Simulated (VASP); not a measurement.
Set up this calculation in VASP 6.6.1, as the native input.

```
Task                   : single point
Functional             : PBEsol
Potentials or basis    : VASP PAW PBE potentials, release 64 (Sr_sv, Mg)
Cutoff                 : 600 eV
k mesh                 : 4 × 4 × 1
Occupations            : fermi-dirac, width 0.1 eV
Spin                   : no spin polarisation
Dipole correction      : no
Further INCAR settings : ALGO = Normal; EDIFF = 1e-06; NBANDS = 24
```

The structure of Sr3Mg lies in POSCAR:

```
Sr3Mg
1.0
    4.2078400000      0.0000000000      0.0000000000
   -2.1039200000      3.6440900000      0.0000000000
    0.0000000000      0.0000000000     12.3733500000
Sr Mg
3 1
Direct
    0.6667942347      0.3323693348      0.0004753295
   -0.0012779995     -0.0016071782      0.2844773627
   -0.0005391549      0.0013349346      0.7149839339
    0.6727576591      0.3377900106      0.5002284648
```

The input as run:

INCAR

```
SYSTEM = Sr3Mg
ALGO = Normal ; EDIFF = 1E-6
ENCUT = 600 ; GGA = PS
GGA_COMPAT = .FALSE. ; ISIF = 2
ISMEAR = -1 ; LASPH = .TRUE.
LCHARG = .FALSE. ; LREAL = .FALSE.
LWAVE = .FALSE. ; NBANDS = 24
NELM = 120 ; PREC = Accurate
SIGMA = 0.1
```

KPOINTS

```
k-points
0
G
  4 4 1
  0 0 0
```

Potentials or basis: VASP PAW PBE potentials, release 64 (Sr_sv, Mg).

The run is started by

```bash
$ cat potpaw_PBE.64/Sr_sv/POTCAR potpaw_PBE.64/Mg/POTCAR > POTCAR
$ mpirun -np 1 vasp_std > vasp.out
```

Results of the run:

```yaml
Pressure: -0.5 GPa
Largest_force: 0.063 eV/Å
```

Caveat: the k points lie up to 0.51 Å⁻¹ apart; the PAW data sets were made with another functional, which shifts forces and pressure a little.

Wall time 47 s on 1 thread of Intel(R) Xeon(R) Processor (Emerald Rapids), with other jobs on the host, peak memory 0.37 GiB.
